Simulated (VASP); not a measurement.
# PaS (P-6m2) in VASP: single point with PBE+U

Aim: the single point of PaS with PBE+U.

Program: VASP 6.6.1. These are calculated values, not measurements. Logs are shortened: lines on timing, memory, paths and dates and some standing lists are left out, and cuts for length are marked.

## Step 1: The cell of the first run

The structure is hexagonal, space group P-6m2 (No. 187). Conventional cell: a = 3.732 Å, b = 3.732 Å, c = 3.910 Å, α = 90.00°, β = 90.00°, γ = 120.00°. Within 4.0 Å of Pa (site symmetry -6m2) lie 6 S at 2.91 Å and 8 Pa at 3.73 to 3.91 Å. S (site symmetry -6m2) has 6 Pa at 2.91 Å and 8 S at 3.73 to 3.91 Å within 4.0 Å.

## Step 2: Single point, PBE+U, collinear spin (23.58 Å³/atom)

INCAR reads:

```
PREC = Accurate
ENCUT = 520
EDIFF = 1E-6
ISMEAR = 0
SIGMA = 0.05
LREAL = F
LASPH = T
NELM = 150
ALGO = Normal
ISIF = 2
LWAVE = F
LCHARG = F
ISPIN = 2
MAGMOM = 1.03 -0.01
LORBIT = 11
LMAXMIX = 6
LDAU = T
LDAUTYPE = 2
LDAUL = 3 -1
LDAUU = 3 0
LDAUJ = 0 0
LDAUPRINT = 1
GGA = PE
NBANDS = 20
```

KPOINTS reads:

```
regular mesh
0
Gamma
  10 10 8
```

POSCAR reads:

```
PaS
1.0
    3.7324179238      0.0000000000      0.0000000000
   -1.8662089619      3.2323687395      0.0000000000
    0.0000000000      0.0000000000      3.9096659940
Pa S
1 1
Direct
    0.0000000000      0.0000000000      0.0000000000
    0.6666666667      0.3333333333      0.5000000000
```

Potentials or basis: VASP PAW PBE potentials, release 64 (Pa, S).

On the command line:

```console
cat potpaw_PBE.64/Pa/POTCAR potpaw_PBE.64/S/POTCAR > POTCAR
mpirun -np 1 vasp_std > vasp.out
```

OUTCAR:

```text
PREC = Accurate
   ENCUT = 520
   EDIFF = 1E-6
   ISMEAR = 0
   LREAL = F
   LASPH = T
   NELM = 150
   ISIF = 2
   ISPIN = 2
   LORBIT = 11
   GGA = PE

 ion  position               nearest neighbor table
   1  0.000  0.000  0.000-   2 2.91   2 2.91   2 2.91   2 2.91   2 2.91   2 2.91
   2  0.667  0.333  0.500-   1 2.91   1 2.91   1 2.91   1 2.91   1 2.91   1 2.91

  LATTYP: Found a hexagonal cell.
 ALAT       =     3.7324179238
 C/A-ratio  =     1.0474888059

  Lattice vectors:

 A1 = (   3.7324179238,   0.0000000000,   0.0000000000)
 A2 = (  -1.8662089619,   3.2323687395,   0.0000000000)
 A3 = (   0.0000000000,   0.0000000000,   3.9096659940)

Analysis of symmetry for initial positions (statically):
=====================================================================
 Subroutine PRICEL returns:
 Original cell was already a primitive cell.

 Routine SETGRP: Setting up the symmetry group for a
 hexagonal supercell.

 Subroutine GETGRP returns: Found 12 space group operations
 (whereof 12 operations were pure point group operations)
 out of a pool of 24 trial point group operations.

The static configuration has the point symmetry D_3h.

Analysis of symmetry for dynamics (positions and initial velocities):
=====================================================================
 Subroutine PRICEL returns:
 Original cell was already a primitive cell.

 Routine SETGRP: Setting up the symmetry group for a
 hexagonal supercell.

 Subroutine GETGRP returns: Found 12 space group operations
 (whereof 12 operations were pure point group operations)
 out of a pool of 24 trial point group operations.

The dynamic configuration has the point symmetry D_3h.

Analysis of structural, dynamic, and magnetic symmetry:
=====================================================================
 Subroutine PRICEL returns:
 Original cell was already a primitive cell.

 Routine SETGRP: Setting up the symmetry group for a
 hexagonal supercell.

 Subroutine GETGRP returns: Found 12 space group operations
 (whereof 12 operations were pure point group operations)
 out of a pool of 24 trial point group operations.

The overall configuration has the point symmetry D_3h.

 Subroutine INISYM returns: Found 12 space group operations
 (whereof 12 operations are pure point group operations),
 and found     1 'primitive' translations

----------------------------------------------------------------------------------------

                                     Primitive cell

  volume of cell :      47.1684

  direct lattice vectors                    reciprocal lattice vectors
     3.732417924  0.000000000  0.000000000     0.267922837  0.154685322  0.000000000
    -1.866208962  3.232368740  0.000000000     0.000000000  0.309370644  0.000000000
     0.000000000  0.000000000  3.909665994     0.000000000  0.000000000  0.255776325

  length of vectors
[... 116 lines left out ...]
   LRPA    =     F    only Hartree local field effects (RPA)
 spin polarized calculation
 Gauss-broadening in eV      SIGMA  =   0.05
  energy-cutoff  :      520.00
  volume of cell :       47.17
 maximum number of plane-waves:      1289
 NGX is ok and might be reduce to    28
   NGX = 13   NGY = 13   NGZ = 15

 number of electron      19.0000000 magnetization      -0.1663585

atom =   1  type =  1  l = 3

 onsite density matrix

spin component  1

  0.1286  0.0000 -0.0000  0.0000  0.0000  0.0000  0.0000
  0.0000  0.0341  0.0000 -0.0000 -0.0000 -0.0000 -0.0000
 -0.0000  0.0000  0.1840  0.0000  0.0000  0.0000  0.0000
  0.0000 -0.0000  0.0000  0.0928  0.0000 -0.0000 -0.0000
  0.0000 -0.0000  0.0000  0.0000  0.1840 -0.0000 -0.0000
  0.0000 -0.0000  0.0000 -0.0000 -0.0000  0.0341 -0.0000
  0.0000 -0.0000  0.0000 -0.0000 -0.0000 -0.0000  0.0317

spin component  2

  0.1281  0.0000 -0.0000  0.0000  0.0000  0.0000  0.0000
  0.0000  0.0251  0.0000 -0.0000 -0.0000 -0.0000 -0.0000
 -0.0000  0.0000  0.0651  0.0000  0.0000  0.0000  0.0000
  0.0000 -0.0000  0.0000  0.0378  0.0000 -0.0000 -0.0000
  0.0000 -0.0000  0.0000  0.0000  0.0651 -0.0000 -0.0000
  0.0000 -0.0000  0.0000 -0.0000 -0.0000  0.0251 -0.0000
  0.0000 -0.0000  0.0000 -0.0000 -0.0000 -0.0000  0.0391

 occupancies and eigenvectors

  o =  0.0251  v =  0.0000  0.0000  0.0000  0.0000  0.0000  0.0000  0.0000 -0.0000  0.0063 -0.0000  0.0000  0.0000  1.0000  0.0000      0.0000  0.0000  0.0000  0.0000  0.0000  0.0000  0.0000  0.0000  0.0000  0.0000  0.0000  0.0000  0.0000  0.0000
  o =  0.0251  v =  0.0000  0.0000  0.0000  0.0000  0.0000  0.0000  0.0000  0.0000 -1.0000  0.0000  0.0000 -0.0000  0.0063 -0.0000      0.0000  0.0000  0.0000  0.0000  0.0000  0.0000  0.0000  0.0000  0.0000  0.0000  0.0000  0.0000  0.0000  0.0000
  o =  0.0317  v = -0.0000  0.0000 -0.0000  0.0000  0.0000  0.0000  1.0000  0.0000  0.0000  0.0000  0.0000  0.0000  0.0000  0.0000      0.0000  0.0000  0.0000  0.0000  0.0000  0.0000  0.0000  0.0000  0.0000  0.0000  0.0000  0.0000  0.0000  0.0000
  o =  0.0341  v =  0.0000 -0.0088  0.0000 -0.0000 -0.0000 -1.0000  0.0000  0.0000  0.0000  0.0000  0.0000  0.0000  0.0000  0.0000      0.0000  0.0000  0.0000  0.0000  0.0000  0.0000  0.0000  0.0000  0.0000  0.0000  0.0000  0.0000  0.0000  0.0000
  o =  0.0341  v = -0.0000  1.0000 -0.0000 -0.0000  0.0000 -0.0088 -0.0000  0.0000  0.0000  0.0000  0.0000  0.0000  0.0000  0.0000      0.0000  0.0000  0.0000  0.0000  0.0000  0.0000  0.0000  0.0000  0.0000  0.0000  0.0000  0.0000  0.0000  0.0000
  o =  0.0378  v =  0.0000  0.0000  0.0000  0.0000  0.0000  0.0000  0.0000 -0.0000 -0.0000 -0.0000  1.0000 -0.0000 -0.0000  0.0000      0.0000  0.0000  0.0000  0.0000  0.0000  0.0000  0.0000  0.0000  0.0000  0.0000  0.0000  0.0000  0.0000  0.0000
  o =  0.0391  v =  0.0000  0.0000  0.0000  0.0000  0.0000  0.0000  0.0000 -0.0000 -0.0000 -0.0000 -0.0000  0.0000 -0.0000  1.0000      0.0000  0.0000  0.0000  0.0000  0.0000  0.0000  0.0000  0.0000  0.0000  0.0000  0.0000  0.0000  0.0000  0.0000
  o =  0.0651  v =  0.0000  0.0000  0.0000  0.0000  0.0000  0.0000  0.0000  0.0000  0.0000  1.0000  0.0000 -0.0001  0.0000  0.0000      0.0000  0.0000  0.0000  0.0000  0.0000  0.0000  0.0000  0.0000  0.0000  0.0000  0.0000  0.0000  0.0000  0.0000
  o =  0.0651  v =  0.0000  0.0000  0.0000  0.0000  0.0000  0.0000  0.0000  0.0000 -0.0000  0.0001  0.0000  1.0000 -0.0000 -0.0000      0.0000  0.0000  0.0000  0.0000  0.0000  0.0000  0.0000  0.0000  0.0000  0.0000  0.0000  0.0000  0.0000  0.0000
  o =  0.0928  v =  0.0000  0.0000  0.0000 -1.0000  0.0000  0.0000 -0.0000  0.0000  0.0000  0.0000  0.0000  0.0000  0.0000  0.0000      0.0000  0.0000  0.0000  0.0000  0.0000  0.0000  0.0000  0.0000  0.0000  0.0000  0.0000  0.0000  0.0000  0.0000
  o =  0.1281  v =  0.0000  0.0000  0.0000  0.0000  0.0000  0.0000  0.0000  1.0000  0.0000 -0.0000 -0.0000  0.0000  0.0000  0.0000      0.0000  0.0000  0.0000  0.0000  0.0000  0.0000  0.0000  0.0000  0.0000  0.0000  0.0000  0.0000  0.0000  0.0000
  o =  0.1286  v =  1.0000  0.0000  0.0000  0.0000 -0.0000  0.0000  0.0000  0.0000  0.0000  0.0000  0.0000  0.0000  0.0000  0.0000      0.0000  0.0000  0.0000  0.0000  0.0000  0.0000  0.0000  0.0000  0.0000  0.0000  0.0000  0.0000  0.0000  0.0000
  o =  0.1840  v =  0.0000  0.0000 -1.0000 -0.0000  0.0000 -0.0000 -0.0000  0.0000  0.0000  0.0000  0.0000  0.0000  0.0000  0.0000      0.0000  0.0000  0.0000  0.0000  0.0000  0.0000  0.0000  0.0000  0.0000  0.0000  0.0000  0.0000  0.0000  0.0000
  o =  0.1840  v = -0.0000 -0.0000  0.0000  0.0000  1.0000 -0.0000 -0.0000  0.0000  0.0000  0.0000  0.0000  0.0000  0.0000  0.0000      0.0000  0.0000  0.0000  0.0000  0.0000  0.0000  0.0000  0.0000  0.0000  0.0000  0.0000  0.0000  0.0000  0.0000

 number of electron      19.0000000 magnetization       0.3730934

 Free energy of the ion-electron system (eV)
  ---------------------------------------------------
  ext. energy  EPLUGINS =         0.00000000
  ---------------------------------------------------
  free energy    TOTEN  =       -14.41096422 eV

  energy without entropy =      -14.40752564  energy(sigma->0) =      -14.40924493

 E-fermi :  10.0999     XC(G=0): -10.9483

 val. band max:       10.0953485635   @ k =   0.4000   0.2000   0.5000
 cond. band min:      10.1012147879   @ k =   0.4000   0.0000   0.3750
 fundamental gap:      0.0058662244
 Fermi energy:        10.0998661079

 spin component 1

 k-point     1 :       0.0000    0.0000    0.0000
  band No.  band energies     occupation
      1     -33.4507      1.00000
      2      -9.6922      1.00000
      3      -9.1802      1.00000
      4      -9.1802      1.00000
      5      -4.6411      1.00000
      6       6.2586      1.00000
[... 1097 lines left out ...]
     19      14.2222      0.00000
     20      15.3855      0.00000

 [... further k-points ...]

------------------------ aborting loop because EDIFF is reached ----------------------------------------

  FORCE on cell =-STRESS in cart. coord.  units (eV):
  Direction    XX          YY          ZZ          XY          YZ          ZX
  --------------------------------------------------------------------------------------
  -------------------------------------------------------------------------------------
  Total       -2.1476672     -2.1476672     -2.1287407      0.0000000     -0.0000000      0.0000000
  in kB      -72.9502433    -72.9502433    -72.3073617      0.0000000     -0.0000000      0.0000000
  external PRESSURE =     -72.7359495 kB  Pullay stress =       0.0000000 kB

 VOLUME and BASIS-vectors are now :
 -----------------------------------------------------------------------------
  energy-cutoff  :      520.00
  volume of cell :       47.17
      direct lattice vectors                 reciprocal lattice vectors
     3.732417924  0.000000000  0.000000000     0.267922837  0.154685322  0.000000000
    -1.866208962  3.232368740  0.000000000     0.000000000  0.309370644  0.000000000
     0.000000000  0.000000000  3.909665994     0.000000000  0.000000000  0.255776325

 POSITION                                       TOTAL-FORCE (eV/Angst)
 -----------------------------------------------------------------------------------
      0.00000      0.00000      0.00000        -0.000000      0.000000      0.000000
      1.86621      1.07746      1.95483         0.000000     -0.000000      0.000000
 -----------------------------------------------------------------------------------
    total drift:                               -0.000000      0.000000      0.000000

  FREE ENERGIE OF THE ION-ELECTRON SYSTEM (eV)
  ---------------------------------------------------
  free  energy   TOTEN  =       -14.4109642211 eV

  energy  without entropy=      -14.4075256415  energy(sigma->0) =      -14.40924493

 total charge

# of ion       s       p       d       f       tot
--------------------------------------------------
    1        2.150   5.898   1.294   1.067  10.409
    2        1.321   2.394   0.000   0.000   3.715
--------------------------------------------------
tot          3.470   8.292   1.294   1.067  14.124

 magnetization (x)

# of ion       s       p       d       f       tot
--------------------------------------------------
    1        0.007   0.012   0.015   0.303   0.338
    2       -0.001  -0.015   0.000   0.000  -0.016
--------------------------------------------------
tot          0.006  -0.003   0.015   0.303   0.321
```

Run time: 11 min. Hardware: 1 thread of Intel Xeon Platinum 8375C at 2.90GHz (Ice Lake), shared host; peak memory 0.28 GiB.

Results:

* Free energy: -14.4110 eV
* Pressure: -7.3 GPa
* Net moment: 0.37 μB per cell
* Site moments: Pa +0.34; S -0.02 μB
* Valence electrons inside the program's atomic spheres: Pa 10.41; S 3.71

Levels at points of the mesh, in eV from the Fermi level:
Spin up:
```csv
k point,band 7,band 8,band 9,band 10,band 11,band 12,band 13,band 14
"(0.00, 0.00, 0.00)",-3.84,-3.64,-2.84,-0.77,0.21,0.21,0.56,0.56
"(0.50, 0.00, 0.00)",-5.12,-3.58,-2.27,-0.01,0.37,0.44,0.88,1.02
"(0.00, 0.00, 0.50)",-3.84,-3.84,-0.49,0.13,0.18,0.18,0.75,0.75
"(0.50, 0.00, 0.50)",-5.10,-4.75,-0.04,0.14,0.27,0.49,0.80,1.00
```
Spin down:
| k point | band 5 | band 6 | band 7 | band 8 | band 9 | band 10 | band 11 | band 12 | band 13 | band 14 |
| --- | --- | --- | --- | --- | --- | --- | --- | --- | --- | --- |
| (0.00, 0.00, 0.00) | -14.74 | -3.83 | -3.83 | -3.59 | -2.69 | -0.66 | 0.72 | 0.72 | 0.73 | 0.73 |
| (0.50, 0.00, 0.00) | -13.42 | -6.37 | -5.10 | -3.54 | -2.16 | 0.51 | 0.62 | 0.65 | 1.09 | 1.19 |
| (0.00, 0.00, 0.50) | -13.01 | -6.92 | -3.83 | -3.83 | -0.36 | 0.27 | 0.27 | 0.43 | 0.97 | 0.97 |
| (0.50, 0.00, 0.50) | -13.97 | -5.44 | -5.08 | -4.74 | 0.06 | 0.36 | 0.71 | 0.86 | 1.20 | 1.25 |

Eigenvalues of the final occupation matrices:
| site | spin | trace | eigenvalues |
| --- | --- | --- | --- |
| site 1 f | 1 | 0.69 | 0.03 0.03 0.03 0.09 0.13 0.18 0.18 |
| site 1 f | 2 | 0.39 | 0.03 0.03 0.04 0.04 0.07 0.07 0.13 |

Caveat: the cell stands under tension; a moment this small can come from the mesh or the smearing; spin-orbit coupling is left out, which moves the levels of the heavy elements.
